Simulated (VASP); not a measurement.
A run of VASP 6.6.1 is set up as follows.

File INCAR:

```
  ALGO = Normal
  EDIFF = 1E-6
  ENCUT = 500
  GGA = CA
  GGA_COMPAT = F
  ISIF = 2
  ISMEAR = 1
  LASPH = T
  LCHARG = F
  LREAL = F
  LWAVE = F
  NBANDS = 20
  NELM = 120
  PREC = Accurate
  SIGMA = 0.05
```

KPOINTS

```
k-points
0
Gamma
  7 7 7
```

File POSCAR:

```
TiTc
1.0
    3.1100000000      0.0000000000      0.0000000000
    0.0000000000      3.1100000000      0.0000000000
    0.0000000000      0.0000000000      3.1100000000
Ti Tc
1 1
Direct
    0.5000000000      0.5000000000      0.5000000000
    0.0000000000      0.0000000000      0.0000000000
```

Potentials or basis: VASP PAW LDA potentials, release 64 (Ti_sv, Tc_pv).

Launch:

```console
$ cat potpaw_LDA.64/Ti_sv/POTCAR potpaw_LDA.64/Tc_pv/POTCAR > POTCAR
$ mpirun -np 1 vasp_std > vasp.out
```

Q: What does it give for the band gap on the k mesh?

A: Zero (an odd number of electrons rules out a gap without spin polarisation).

Q: Estimate the pressure.

A: -13.4 GPa.

Caveat: the cell stands under tension.

Run time: the LDA single point behind this (2 atoms in its input) took 14 s (wall time) on one MPI rank of Intel Xeon (Emerald Rapids). The host was shared with other jobs, which can slow a run.
